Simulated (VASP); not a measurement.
Al3In, 4 atoms in the cell. The structure is cubic, space group Fm-3m (No. 225). Conventional cell: a = 6.629 Å, b = 6.629 Å, c = 6.629 Å, α = 90.00°, β = 90.00°, γ = 90.00°. Al (site symmetry -43m) has 10 Al at 2.87 to 3.31 Å and 4 In at 2.87 Å within 3.8 Å. Al (site symmetry m-3m) has 8 Al at 2.87 Å and 6 In at 3.31 Å within 3.8 Å. Within 3.8 Å of In (site symmetry m-3m) lie 14 Al at 2.87 to 3.31 Å. The cell was generated, and may not be a known phase.

| Property | Result |
| --- | --- |
| Program | VASP 6.6.1 |
| Task | single point |
| Functional | PBE |
| Potentials or basis | VASP PAW PBE potentials, release 64 (Al, In_d) |
| Cutoff | 500 eV |
| k mesh | 4 × 4 × 4 |
| Occupations | gaussian, width 0.1 eV |
| Spin | no spin polarisation |
| Dipole correction | no |
| Further INCAR settings | ALGO = Normal; EDIFF = 1e-06; NBANDS = 19 |

Potentials or basis: VASP PAW PBE potentials, release 64 (Al, In_d).

The run is started by

```bash
$ cat potpaw_PBE.64/Al/POTCAR potpaw_PBE.64/In_d/POTCAR > POTCAR
$ mpirun -np 1 vasp_std > vasp.out
```

Hardware: 1 thread of Intel Xeon 8481C, on a shared host.

Question: How long does it take, and how much memory?

Answer: It took 15 s on 1 thread of Intel Xeon 8481C, with other jobs on the host, peak memory 0.2 GiB. Counts: scf iterations 12, k points 8.
